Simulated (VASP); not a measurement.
# AlGa3As4 (Amm2) in VASP: settings compared, part 2 of 2

VASP 6.6.1. Earlier steps stand in the parts before.

**4. Band structure, TB-mBJ**

File POSCAR:

```
AlGa3As4                                
1.0
   -5.6685454392      5.6685454392      0.0000000000
   -5.6685671396     -0.0000217005      5.6678114552
    0.0000217005      5.6685671396      5.6678114552
  Al              Ga              As            
     2     6     8
Direct
     0.0002247072836741    0.9997752927163258    0.9997752927163258
     0.5002247072836742    0.9997752927163258    0.9997752927163258
     0.0000010609717054    0.5002642153653285    0.9997336626912678
     0.0000010609717054    0.9997336626912678    0.5002642153653285
     0.5000010609717054    0.5002642153653285    0.9997336626912678
     0.5000010609717054    0.9997336626912678    0.5002642153653285
     0.9998517478162511    0.5001482521837489    0.5001482521837489
     0.4998517478162511    0.5001482521837489    0.5001482521837489
     0.8749727129651700    0.8749767146731949    0.3750778593964652
     0.3749727129651700    0.8749767146731949    0.3750778593964652
     0.8749902470628604    0.3750097529371396    0.3750097529371396
     0.8749857499634708    0.8750142500365292    0.8750142500365292
     0.3749902470628604    0.3750097529371396    0.3750097529371396
     0.3749857499634708    0.8750142500365292    0.8750142500365292
     0.8749727129651700    0.3750778593964652    0.8749767146731949
     0.3749727129651700    0.3750778593964652    0.8749767146731949
```

File INCAR.step1:

```
PREC     = Accurate       # precision mode
ENCUT    = 520            # plane-wave cutoff, eV
EDIFF    = 1E-5           # SCF threshold, eV
ISMEAR   = 0              # smearing method
SIGMA    = 0.03           # smearing width, eV
LREAL    = False          # projectors in reciprocal space
LASPH    = True           # aspherical terms in the spheres
NELM     = 80             # most SCF steps
ALGO     = Normal         # electronic algorithm
ISIF     = 2              # what is computed and relaxed
LWAVE    = True           # write WAVECAR
LCHARG   = False          # write CHGCAR
NBANDS   = 76             # bands
KPAR     = 4            
GGA      = PE             # functional
```

File INCAR.step2:

```
PREC     = Accurate       # precision mode
ENCUT    = 520            # plane-wave cutoff, eV
EDIFF    = 1E-7           # SCF threshold, eV
ISMEAR   = 0              # smearing method
SIGMA    = 0.03           # smearing width, eV
LREAL    = False          # projectors in reciprocal space
LASPH    = True           # aspherical terms in the spheres
NELM     = 80             # most SCF steps
ALGO     = Normal         # electronic algorithm
ISIF     = 2              # what is computed and relaxed
LWAVE    = False          # write WAVECAR
LCHARG   = False          # write CHGCAR
METAGGA  = MBJ            # meta-GGA
NBANDS   = 76             # bands
KPAR     = 4            
ISTART   = 1
```

File KPOINTS:

```
regular mesh
0
Gamma
  6 6 6
```

File KPOINTS_OPT:

```
explicit points
6
Reciprocal
 0.0000000000  0.0000000000  0.0000000000 1
 0.3750000000  0.3750000000  0.7500000000 1
 0.5000000000  0.5000000000  0.5000000000 1
 0.6250000000  0.2500000000  0.6250000000 1
 0.5000000000  0.2500000000  0.7500000000 1
 0.5000000000  0.0000000000  0.5000000000 1
```

Potentials or basis: VASP PAW PBE potentials, release 64 (Al, Ga_d, As).

On the command line:

```bash
$ cat potpaw_PBE.64/Al/POTCAR potpaw_PBE.64/Ga_d/POTCAR potpaw_PBE.64/As/POTCAR > POTCAR
$ cp INCAR.step1 INCAR
$ mpirun -np 4 vasp_std > vasp.out
$ cp INCAR.step2 INCAR
$ mpirun -np 4 vasp_std > vasp.out
```

OUTCAR:

```text
PREC = Accurate
   ENCUT = 520
   EDIFF = 1E-7
   ISMEAR = 0
   LREAL = False
   LASPH = True
   NELM = 80
   ISIF = 2
   METAGGA = MBJ
   ISTART = 1

 ion  position               nearest neighbor table
   1  0.000  1.000  1.000-  12 2.45  14 2.45   9 2.46  15 2.46
   2  0.500  1.000  1.000-  14 2.45  12 2.45  10 2.46  16 2.46
   3  0.000  0.500  1.000-  12 2.45  15 2.45  16 2.45  11 2.46
   4  0.000  1.000  0.500-  12 2.45   9 2.45  10 2.45  11 2.46
   5  0.500  0.500  1.000-  14 2.45  16 2.45  15 2.45  13 2.46
   6  0.500  1.000  0.500-  14 2.45  10 2.45   9 2.45  13 2.46
[... 8 lines left out ...]
  15  0.875  0.375  0.875-   7 2.45   3 2.45   5 2.45   1 2.46
  16  0.375  0.375  0.875-   8 2.45   5 2.45   3 2.45   2 2.46

  LATTYP: Found a body centered tetragonal cell.
 ALAT       =     8.0165952172
 C/A-ratio  =     1.4140196185

  Lattice vectors:

 A1 = (   5.6685671396,   0.0000217005,  -5.6678114552)
 A2 = (  -5.6685671397,  -0.0000217004,  -5.6678114552)
[... 215 lines left out ...]
 cond. band min:       5.4639963845   @ k =   0.0000   0.0000   0.0000
 fundamental gap:      1.6711923815
 Fermi energy:         3.9228535181

 k-point     1 :       0.0000    0.0000    0.0000
  band No.  band energies     occupation
      1     -11.1906      2.00000
      2     -11.1888      2.00000
      3     -11.1740      2.00000
      4     -11.1590      2.00000
      5     -11.1528      2.00000
      6     -11.1456      2.00000
[... 1837 lines left out ...]
     73       8.8337      0.00000
     74       8.8972      0.00000

 [... further k-points ...]

 [bands above 74 left out]

------------------------ aborting loop because EDIFF is reached ----------------------------------------

  FORCE on cell =-STRESS in cart. coord.  units (eV):
  Direction    XX          YY          ZZ          XY          YZ          ZX
  --------------------------------------------------------------------------------------
  -------------------------------------------------------------------------------------
  Total     -445.1970173   -445.1970173   -445.1747753     -0.0735710      0.0000000     -0.0000000
  in kB    -1958.2622337  -1958.2622337  -1958.1643991     -0.3236125      0.0000000     -0.0000000
  external PRESSURE =   -1958.2296222 kB  Pullay stress =       0.0000000 kB

 VOLUME and BASIS-vectors are now :
 -----------------------------------------------------------------------------
  energy-cutoff  :      520.00
  volume of cell :      364.24
      direct lattice vectors                 reciprocal lattice vectors
    -5.668545439  5.668545439  0.000000000    -0.088206050  0.088206050 -0.088217472
    -5.668567140 -0.000021701  5.667811455    -0.088205374 -0.088205374  0.088217472
     0.000021701  5.668567140  5.667811455     0.088205374  0.088205374  0.088217472

 POSITION                                       TOTAL-FORCE (eV/Angst)
 -----------------------------------------------------------------------------------
     -5.66855      5.66855     11.33308         0.000000     -0.000000      0.036865
     -8.50282      8.50282     11.33308         0.000000     -0.000000      0.036865
     -2.83577      5.66705      8.50171         0.052874      0.052874     -0.004117
     -5.66705      2.83577      8.50171        -0.052874     -0.052874     -0.004117
     -5.67004      8.50133      8.50171         0.052874      0.052874     -0.004117
     -8.50133      5.67004      8.50171        -0.052874     -0.052874     -0.004117
[... 8 lines left out ...]
     -7.08596      9.91968      7.08507         0.458153      0.458153     -0.455950
     -4.25168      7.08541      7.08507         0.458153      0.458153     -0.455950
 -----------------------------------------------------------------------------------
    total drift:                                0.001138     -0.001141     -0.106286

  FREE ENERGIE OF THE ION-ELECTRON SYSTEM (eV)
  ---------------------------------------------------
  free  energy   TOTEN  =      1599.6073112510 eV

  energy  without entropy=     1599.6073112510  energy(sigma->0) =     1599.60731125
```

OUTCAR.step1:

```text
PREC = Accurate
   ENCUT = 520
   EDIFF = 1E-5
   ISMEAR = 0
   LREAL = False
[... 2127 lines left out ...]
     -5.67004      8.50133      8.50171         0.002601      0.002601     -0.000229
     -8.50133      5.67004      8.50171        -0.002601     -0.002601     -0.000229
[... 8 lines left out ...]
     -7.08596      9.91968      7.08507         0.053665      0.053665     -0.052188
     -4.25168      7.08541      7.08507         0.053665      0.053665     -0.052188
 -----------------------------------------------------------------------------------
    total drift:                                0.000011     -0.000011      0.000435

  FREE ENERGIE OF THE ION-ELECTRON SYSTEM (eV)
  ---------------------------------------------------
  free  energy   TOTEN  =       -68.2676410968 eV

  energy  without entropy=      -68.2676410968  energy(sigma->0) =      -68.26764110
```

Wall time 27 min (4 MPI ranks of AMD EPYC 9R45 (Zen 5), shared host); peak memory 1.6 GiB.

What came out:

```
Band gap on the k mesh  : 1.67 eV
Band gap along the path : 1.67 eV
```

Levels at points of the mesh, in eV from the valence-band top:
```
           k point  band 59  band 60  band 61  band 62  band 63  band 64  band 65  band 66
(0.00, 0.00, 0.00)    -0.96    -0.01    -0.01     0.00     1.67     1.80     1.81     2.04
(0.50, 0.00, 0.00)    -0.59    -0.59    -0.59    -0.59     2.41     2.41     2.79     2.79
(0.00, 0.50, 0.00)    -0.68    -0.67    -0.50    -0.50     2.29     2.51     2.69     2.89
(0.50, 0.50, 0.00)    -1.08    -1.08    -1.05    -1.05     2.70     2.70     3.40     3.40
(0.00, 0.50, 0.50)    -1.11    -1.09    -1.03    -1.03     2.63     2.76     3.44     3.44
```

**5. Band structure, TB-mBJ, spin-orbit coupling, no magnetisation**

POSCAR is that of step 4.

Changes to INCAR.step1 since step 4:

```diff
@@ -12,3 +12,8 @@
 LCHARG   = False          # write CHGCAR
-NBANDS   = 76             # bands
+LNONCOLLINEAR= True           # non-collinear magnetism
+MAGMOM   = 0 0 0 0 0 0 0 0 0 0 0 0 0 0 0 0 0 0 0 0 0 0 0 0 0 0 0 0 0 0 0 0 0 0 0 0 0 0 0 0 0 0 0 0 0 0 0 0 # initial moments
+LORBIT   = 11             # projections on sites
+LSORBIT  = True           # spin-orbit coupling
+GGA_COMPAT= False        
+NBANDS   = 152            # bands
 KPAR     = 4
```

Changes to INCAR.step2 since step 4:

```diff
@@ -12,4 +12,9 @@
 LCHARG   = False          # write CHGCAR
+LNONCOLLINEAR= True           # non-collinear magnetism
+MAGMOM   = 0 0 0 0 0 0 0 0 0 0 0 0 0 0 0 0 0 0 0 0 0 0 0 0 0 0 0 0 0 0 0 0 0 0 0 0 0 0 0 0 0 0 0 0 0 0 0 0 # initial moments
+LORBIT   = 11             # projections on sites
+LSORBIT  = True           # spin-orbit coupling
+GGA_COMPAT= False        
 METAGGA  = MBJ            # meta-GGA
-NBANDS   = 76             # bands
+NBANDS   = 152            # bands
 KPAR     = 4
```

File KPOINTS:

```
regular mesh
0
Gamma
  4 4 4
```

KPOINTS_OPT is that of step 4.

Potentials or basis: VASP PAW PBE potentials, release 64 (Al, Ga_d, As).

On the command line:

```bash
$ cat potpaw_PBE.64/Al/POTCAR potpaw_PBE.64/Ga_d/POTCAR potpaw_PBE.64/As/POTCAR > POTCAR
$ cp INCAR.step1 INCAR
$ mpirun -np 4 vasp_ncl > vasp.out
$ cp INCAR.step2 INCAR
$ mpirun -np 4 vasp_ncl > vasp.out
```

OUTCAR:

```text
PREC = Accurate
   ENCUT = 520
   EDIFF = 1E-7
   ISMEAR = 0
   LREAL = False
   LASPH = True
   NELM = 80
   ISIF = 2
   LNONCOLLINEAR = True
   LORBIT = 11
   LSORBIT = True
   METAGGA = MBJ
   ISTART = 1

 ion  position               nearest neighbor table
   1  0.000  1.000  1.000-  12 2.45  14 2.45   9 2.46  15 2.46
   2  0.500  1.000  1.000-  14 2.45  12 2.45  10 2.46  16 2.46
   3  0.000  0.500  1.000-  12 2.45  15 2.45  16 2.45  11 2.46
   4  0.000  1.000  0.500-  12 2.45   9 2.45  10 2.45  11 2.46
   5  0.500  0.500  1.000-  14 2.45  16 2.45  15 2.45  13 2.46
   6  0.500  1.000  0.500-  14 2.45  10 2.45   9 2.45  13 2.46
[... 8 lines left out ...]
  15  0.875  0.375  0.875-   7 2.45   3 2.45   5 2.45   1 2.46
  16  0.375  0.375  0.875-   8 2.45   5 2.45   3 2.45   2 2.46

  LATTYP: Found a body centered tetragonal cell.
 ALAT       =     8.0165952172
 C/A-ratio  =     1.4140196185

  Lattice vectors:

 A1 = (   5.6685671396,   0.0000217005,  -5.6678114552)
 A2 = (  -5.6685671397,  -0.0000217004,  -5.6678114552)
 A3 = (   0.0000217005,   5.6685671396,   5.6678114552)

Analysis of symmetry for initial positions (statically):
=====================================================================
 Subroutine PRICEL returns following result:

  LATTYP: Found a base centered orthorhombic cell.
 ALAT       =     8.0165952172
 B/A-ratio  =     1.4140196185
 C/A-ratio  =     0.4999961718
[... 12 lines left out ...]
 Subroutine GETGRP returns: Found  4 space group operations
 (whereof  4 operations were pure point group operations)
 out of a pool of 16 trial point group operations.

The static configuration has the point symmetry C_2v.

Analysis of symmetry for dynamics (positions and initial velocities):
=====================================================================
 Subroutine PRICEL returns following result:

  LATTYP: Found a base centered orthorhombic cell.
 ALAT       =     8.0165952172
[... 3598 lines left out ...]
  free  energy   TOTEN  =      1599.5120801428 eV

  energy  without entropy=     1599.5120801428  energy(sigma->0) =     1599.51208014

 Spin-Orbit-Coupling matrix elements

 Ion:    1  E_soc:     -0.0001563
 l=   1
     0.0000000    -0.0000261    -0.0000261
    -0.0000261     0.0000000    -0.0000261
    -0.0000261    -0.0000261     0.0000000
 l=   2
     0.0000000     0.0000000     0.0000000     0.0000000     0.0000000
     0.0000000     0.0000000     0.0000000     0.0000000     0.0000000
     0.0000000     0.0000000     0.0000000     0.0000000     0.0000000
     0.0000000     0.0000000     0.0000000     0.0000000     0.0000000
     0.0000000     0.0000000     0.0000000     0.0000000     0.0000000
 l=   3
     0.0000000     0.0000000     0.0000000     0.0000000     0.0000000     0.0000000     0.0000000
     0.0000000     0.0000000     0.0000000     0.0000000     0.0000000     0.0000000     0.0000000
     0.0000000     0.0000000     0.0000000     0.0000000     0.0000000     0.0000000     0.0000000
     0.0000000     0.0000000     0.0000000     0.0000000     0.0000000     0.0000000     0.0000000
[... 289 lines left out ...]
 l=   2
     0.0000000    -0.0000046     0.0000000    -0.0000046    -0.0000039
    -0.0000046     0.0000000    -0.0000029    -0.0000046    -0.0000010
     0.0000000    -0.0000029     0.0000000    -0.0000029     0.0000000
    -0.0000046    -0.0000046    -0.0000029     0.0000000    -0.0000010
    -0.0000039    -0.0000010     0.0000000    -0.0000010     0.0000000
 l=   3
     0.0000000     0.0000000     0.0000000     0.0000000     0.0000000     0.0000000     0.0000000
     0.0000000     0.0000000     0.0000000     0.0000000     0.0000000     0.0000000     0.0000000
     0.0000000     0.0000000     0.0000000     0.0000000     0.0000000     0.0000000     0.0000000
     0.0000000     0.0000000     0.0000000     0.0000000     0.0000000     0.0000000     0.0000000
     0.0000000     0.0000000     0.0000000     0.0000000     0.0000000     0.0000000     0.0000000
     0.0000000     0.0000000     0.0000000     0.0000000     0.0000000     0.0000000     0.0000000
     0.0000000     0.0000000     0.0000000     0.0000000     0.0000000     0.0000000     0.0000000

 total charge

# of ion       s       p       d       tot
------------------------------------------
    1        0.305   0.339   0.000   0.644
    2        0.305   0.339   0.000   0.644
    3        0.761   0.664  10.000  11.424
    4        0.761   0.664  10.000  11.424
    5        0.761   0.664  10.000  11.424
    6        0.761   0.664  10.000  11.424
[... 8 lines left out ...]
   15        1.225   1.703   0.033   2.961
   16        1.225   1.703   0.033   2.961
--------------------------------------------------
tot         14.982  18.286  60.262  93.530

 magnetization (x)

# of ion       s       p       d       tot
------------------------------------------
    1        0.000  -0.000   0.000  -0.000
    2        0.000  -0.000   0.000  -0.000
    3        0.000   0.000  -0.000   0.000
    4       -0.000  -0.000   0.000  -0.000
    5        0.000   0.000  -0.000   0.000
    6       -0.000  -0.000   0.000  -0.000
[... 8 lines left out ...]
   15       -0.000  -0.000   0.000  -0.000
   16       -0.000  -0.000   0.000  -0.000
--------------------------------------------------
tot         -0.000  -0.000  -0.000  -0.000

 magnetization (y)

# of ion       s       p       d       tot
------------------------------------------
    1        0.000   0.000   0.000   0.000
    2        0.000   0.000   0.000   0.000
    3       -0.000  -0.000   0.000  -0.000
    4        0.000   0.000  -0.000   0.000
    5       -0.000  -0.000   0.000  -0.000
    6        0.000   0.000  -0.000   0.000
[... 8 lines left out ...]
   15        0.000   0.000  -0.000   0.000
   16        0.000   0.000  -0.000   0.000
--------------------------------------------------
tot         -0.000  -0.000   0.000  -0.000

 magnetization (z)

# of ion       s       p       d       tot
------------------------------------------
    1        0.000  -0.000   0.000   0.000
    2        0.000  -0.000   0.000   0.000
    3        0.000  -0.000   0.000  -0.000
    4        0.000   0.000   0.000   0.000
    5        0.000  -0.000   0.000  -0.000
    6        0.000  -0.000   0.000   0.000
[... 8 lines left out ...]
   15       -0.000  -0.000  -0.000  -0.000
   16       -0.000  -0.000  -0.000  -0.000
--------------------------------------------------
tot          0.000  -0.000   0.000  -0.000
```

Run time: 1.9 h. Hardware: 4 MPI ranks of AMD EPYC 9R45 (Zen 5), shared host; peak memory 3.8 GiB.

What came out:

```yaml
Valence_electrons_inside_the_program's_atomic_spheres: Al 0.64; Ga 11.42, 11.43 (each value once); As 2.96, 2.94, 2.98 (each value once)
```

**6. The runs side by side**

| level | spin | k mesh | gap on the mesh (eV) | pressure (GPa) |
| --- | --- | --- | --- | --- |
| PBEsol | off | 6 × 6 × 6 | 0.64 | 0.0 |
| PBEsol | SOC, no magnetisation | 4 × 4 × 4 | - | 0.0 |
| TB-mBJ | off | 6 × 6 × 6 | 1.67 | - |
| TB-mBJ | SOC, no magnetisation | 4 × 4 × 4 | - | - |

Alike in all rows: task band structure; potentials or basis VASP PAW PBE potentials, release 64 (Al, Ga_d, As); cell as given; cutoff (eV) 520; smearing gaussian 0.03 eV.

Caveats: the PAW data sets were made with another functional, which shifts forces and pressure a little (at least some runs).

Absolute energies hang on the potentials; compare differences alone.
